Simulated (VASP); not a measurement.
Here is a VASP 6.6.1 calculation.

INCAR

```
PREC = Accurate
ENCUT = 500
EDIFF = 1E-6
ISMEAR = -1
SIGMA = 0.02
LREAL = False
LASPH = True
NELM = 120
ALGO = Normal
ISIF = 2
LWAVE = False
LCHARG = False
GGA = PS
NBANDS = 19
GGA_COMPAT = False
```

KPOINTS

```
Automatic mesh
0
Gamma
  5 5 5
```

Contents of POSCAR:

```
TiTe2
1.0
    1.8876707345      1.0898472067      6.8686281622
   -1.8876707345      1.0898472067      6.8686281622
    0.0000000000     -2.1796944134      6.8686281622
Ti Te
1 2
Direct
    0.0000000000      0.0000000000      0.0000000000
    0.2506047259      0.2506047259      0.2506047259
    0.7493952741      0.7493952741      0.7493952741
```

Potentials or basis: VASP PAW PBE potentials, release 64 (Ti_sv, Te).

Run with:

```bash
$ cat potpaw_PBE.64/Ti_sv/POTCAR potpaw_PBE.64/Te/POTCAR > POTCAR
$ mpirun -np 1 vasp_std > vasp.out
```

(1) Predict the pressure.

(2) Estimate the band gap on the k mesh.

(3) What does it give for the largest force?

## Answers

(1) -1.8 GPa.

(2) zero (bands 12 and 13 overlap by 0.58 eV).

(3) 0.045 eV/Å.

Caveat: the k points lie up to 0.39 Å⁻¹ apart, too coarse for converged energies and pressures of a metal; the PAW data sets were made with another functional, which shifts forces and pressure a little; spin-orbit coupling is left out, which moves the levels of the heavy elements.

The PBEsol single point behind this (3 atoms in its input) took 2.2 min of wall time on one MPI rank of Intel Xeon 8481C. The host was shared with other jobs, which can slow a run.
